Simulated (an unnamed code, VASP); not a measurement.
## Ge in VASP and in the unnamed code

```xyz
12
Lattice="5.9300 0.0000 0.0000 0.0000 5.9300 0.0000 0.0000 0.0000 6.9800" Properties=species:S:1:pos:R:3 pbc="T T T"
Ge    0.5408    0.5408    0.0000
Ge    2.4242    3.5058    5.2350
Ge    5.3892    5.3892    3.4900
Ge    3.5058    2.4242    1.7450
Ge    1.0259    2.2439    1.7352
Ge    0.7211    3.9909    6.9702
Ge    4.9041    3.6861    5.2252
Ge    5.2089    1.9391    3.4802
Ge    3.9909    0.7211    0.0098
Ge    3.6861    4.9041    1.7548
Ge    1.9391    5.2089    3.4998
Ge    2.2439    1.0259    5.2448
```

Alike in both runs: task relaxation of cell and atoms; functional BLYP; k mesh 3 × 3 × 3; occupations fermi-dirac, width 0.05 eV; no spin polarisation.

|  | VASP | unnamed code |
| --- | --- | --- |
| version | VASP 6.6.1 | unnamed code |
| potentials or method | VASP PAW PBE potentials, release 64 (Ge_d), cutoff 600 eV | plane waves (420 eV) with PAW, scalar-relativistic |
| valence electrons in the cell | 168 | 168 |

```csv
,VASP,unnamed code,unnamed code less VASP
relaxed volume (Å³/atom),23.72,23.63,-0.093
relaxed length of the cell vector where the two differ most in proportion (Å),6.169,6.160,-0.0087
```

VASP's potentials were made for PBE, not for BLYP.

Noted on VASP's run: the volume moved by over 15 %.

Time and hardware:

- unnamed code: 29 s of wall time on 4 threads of an Arm Neoverse V1, started by `dft run input.yaml --threads 4 --pin off --max-ram 8192MiB --backend cpu --events-out ev --progress --plain --runs-dir out`.

Each time is that of a single run on a shared host, so it is rough. The unnamed code's time covers its whole relaxation, of 7 steps. The unnamed code was a development build. These times show the scale of the cost.
